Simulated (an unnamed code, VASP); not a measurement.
Si7Mo in VASP and in the unnamed code

```
Si Mo
1.0
     5.44657    0.00000    0.00000
     0.00000    5.44657    0.00000
     0.00000    0.00000    5.44657
Si Mo
7 1
Cartesian
  1.3759 1.3759 1.3759
  0.0000 2.7233 2.7233
  2.7233 2.7233 0.0000
  2.7233 0.0000 2.7233
  4.0707 1.3759 4.0707
  4.0707 4.0707 1.3759
  1.3759 4.0707 4.0707
  0.0000 0.0000 0.0000
```

Change from the starting cell: species swapped into the Si7Ge type (P-43m, No. 215).

Alike in both runs: task relaxation of cell and atoms; functional PBE; k mesh 3 × 3 × 3; occupations gaussian, width 0.2 eV; no spin polarisation.

|  | VASP | unnamed code |
| --- | --- | --- |
| version | VASP 6.6.1 | unnamed code |
| potentials or method | VASP PAW PBE potentials, release 64 (Si, Mo_sv) | scalar-relativistic, plane waves, PAW |
| plane-wave cutoff (eV) | 500 | 420 |
| valence electrons in the cell | 42 | 42 |

|  | VASP | unnamed code | unnamed code less VASP |
| --- | --- | --- | --- |
| gap on the k mesh at the Fermi level, each at its own relaxed structure (eV) | none | none | - |
| relaxed volume (Å³/atom) | 21.08 | 20.95 | -0.136 |
| relaxed length of the cell vector where the two differ most in proportion (Å) | 5.525 | 5.513 | -0.0119 |

A gap of «none» marks a metal or a gap that the smearing closes.

The k mesh is coarse, so the values compare programs but aren't converged.

Cost of the runs:

- unnamed code: 4.7 s of wall time on 1 thread of an Intel Xeon Platinum 8488C (Sapphire Rapids), started by `dft run input.yaml --threads 1 --pin off --max-ram 2560MiB --backend cpu --events-out ev --progress --plain --runs-dir out`.

Each time is that of a single run on a shared host, so it is rough. The unnamed code's time covers its whole relaxation, of 3 steps. The unnamed code was a development build.
